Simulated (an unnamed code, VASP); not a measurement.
# Two plane-wave programs on Hg

```xyz
1
Lattice="0.0000 2.2249 2.2249 2.2249 0.0000 2.2249 2.2249 2.2249 0.0000" Properties=species:S:1:pos:R:3 pbc="T T T"
Hg    0.0000    0.0000    0.0000
```

Alike in both runs: functional LDA; k mesh 12 × 12 × 12; occupations fermi-dirac, width 0.1 eV; no spin polarisation.

The unnamed code relaxed the structure, and its values are those at the end. VASP's run is a single point on that final structure, the one shown.

```csv
,VASP,unnamed code
version,VASP 6.6.1,unnamed code
potentials or method,"VASP PAW LDA potentials, release 64 (Hg), cutoff 520 eV","plane waves (420 eV) with PAW, scalar-relativistic"
valence electrons in the cell,12,20
```

VASP gave:

| Quantity | Value |
| --- | --- |
| pressure (GPa) | 0.6 |

**Question.** Estimate the unnamed code's values.

**Answer.** Pressure (GPa): 0.0.

LDA's correlation is that of Perdew and Zunger in VASP and of Perdew and Wang (1992) in the unnamed code. VASP's potentials hold 12 valence electrons a cell and the unnamed code's 20, so a difference there can come from the potentials and not from the codes.

Neither program's run includes spin-orbit coupling.

Time and hardware:

- unnamed code: 2.8 s of wall time on 2 threads of an Arm Neoverse V1, started by `dft run input.yaml --threads 2 --pin off --max-ram 5120MiB --backend cpu --events-out ev --progress --plain --runs-dir out`.

Each time is that of a single run on a host shared with other jobs, which can slow it. The unnamed code's time covers its whole relaxation, of 4 steps. The unnamed code was a development build.
